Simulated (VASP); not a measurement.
Wanted: the native input for a VASP 6.6.1 run.

- Task: single point
- Functional: LDA
- Potentials or basis: VASP PAW LDA potentials, release 64 (Sr_sv, Ti_sv, O, N, H)
- Cutoff: 520 eV
- k mesh: 2 × 2 × 1
- Occupations: gaussian, width 0.05 eV
- Spin: no spin polarisation
- Dipole correction: no
- Further INCAR settings: LREAL = Auto; ALGO = Normal; EDIFF = 1e-07; NBANDS = 102

The structure of Sr4Ti4H3NO12 lies in POSCAR:

```
Sr4Ti4H3NO12
1.0
    5.5140190000      0.0000000000      0.0000000000
    0.0000000000      7.7980000000      0.0000000000
    0.0000000000      0.0000000000     17.1355140000
Sr Ti O N H
4 4 12 1 3
Direct
    0.4999999093      0.2500000000      0.0583583311
   -0.1110815904      0.2450294947      0.2642033965
    0.4999999093      0.7500000000      0.0583583311
   -0.1087972312      0.7500814311      0.2478606711
    0.0000000000      0.0000000000      0.0583583311
    0.4348846096      0.0000288536      0.2144745118
    0.0000000000      0.5000000000      0.0583583311
    0.4348144248      0.4989830726      0.2150167191
    0.3020822017      0.0005366761      0.0896046071
    0.7535592460     -0.0028239292      0.1196510359
    0.0000000000      0.2500000000      0.0583583311
    0.6429908928     -0.0079310080      0.2900563123
    0.1433790852     -0.0002208259      0.2524416250
    0.4807332002      0.2499820467      0.1903415328
    0.3021382407      0.4993712490      0.0895631727
    0.7538254765      0.5027472429      0.1196499270
    0.0000000000      0.7500000000      0.0583583311
    0.6424250624      0.5056542703      0.2914486837
    0.1426391530      0.4978748397      0.2529369706
    0.4669443468      0.7491440113      0.1883605009
   -0.0518416785      0.3278516286      0.4119647651
   -0.2255701331      0.3747782765      0.4046859055
   -0.0276620374      0.2907937933      0.4684790897
    0.0625953592      0.4272799436      0.3994250187
```

The input as run:

INCAR

```
PREC     = Accurate       # precision mode
ENCUT    = 520            # plane-wave cutoff, eV
EDIFF    = 1E-7           # SCF threshold, eV
ISMEAR   = 0              # smearing method
SIGMA    = 0.05           # smearing width, eV
LREAL    = Auto         
LASPH    = True           # aspherical terms in the spheres
NELM     = 60             # most SCF steps
ALGO     = Normal         # electronic algorithm
ISIF     = 2              # what is computed and relaxed
LWAVE    = False          # write WAVECAR
LCHARG   = False          # write CHGCAR
NBANDS   = 102            # bands
```

KPOINTS

```
regular mesh
0
Gamma
  2 2 1
```

Potentials or basis: VASP PAW LDA potentials, release 64 (Sr_sv, Ti_sv, O, N, H).

Launch:

```sh
$ cat potpaw_LDA.64/Sr_sv/POTCAR potpaw_LDA.64/Ti_sv/POTCAR potpaw_LDA.64/O/POTCAR potpaw_LDA.64/N/POTCAR potpaw_LDA.64/H/POTCAR > POTCAR
$ mpirun -np 1 vasp_std > vasp.out
```

It gave:

* Largest force: 3.068 eV/Å
* Band gap on the k mesh: 0.17 eV (least direct gap 0.28 eV)

Caveat: the k points lie up to 0.57 Å⁻¹ apart; there is no dipole correction, which matters where the two faces differ.

It took 10 min on 1 thread of Intel(R) Xeon(R) Platinum 8488C (Sapphire Rapids), on a shared host, peak memory 0.66 GiB.
